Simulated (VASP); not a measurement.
Input of a VASP 6.6.1 run:

Contents of INCAR:

```
SYSTEM = C
PREC = Accurate
ENCUT = 600
EDIFF = 1E-6
ISMEAR = 1
SIGMA = 0.05
LREAL = .False.
LASPH = .True.
NELM = 120
ALGO = Normal
ISIF = 2
LWAVE = .False.
LCHARG = .False.
GGA = CA
NBANDS = 11
GGA_COMPAT = .False.
```

Contents of KPOINTS:

```
Automatic mesh
0
Gamma
  13 13 13
  0 0 0
```

POSCAR

```
C
1.0
    3.9665140750     -0.0000000975     -0.0000000801
    2.8259336128      2.1751296336     -0.0000000805
    1.1405805373     -0.7885600105      2.0271562066
C
2
Direct
    0.1666666667      0.8333333333      0.1666666667
    0.8333333333      0.1666666667      0.8333333333
```

Potentials or basis: VASP PAW LDA potentials, release 64 (C).

Launch:

```bash
$ cat potpaw_LDA.64/C/POTCAR > POTCAR
$ mpirun -np 1 vasp_std > vasp.out
```

Task: Estimate the largest force.

Result: 0.015 eV/Å.

Task: Predict the pressure.

Result: -3.5 GPa.

Stress tensor (GPa, compression positive):
```
-1.67  2.07 -1.42
 2.07 -4.27 -0.35
-1.42 -0.35 -4.55
```

Caveat: the cell stands under tension.

Run time: the LDA single point behind this (2 atoms in its input) needed 39 s on one MPI rank of Intel Xeon 8481C. The host was shared with other jobs.
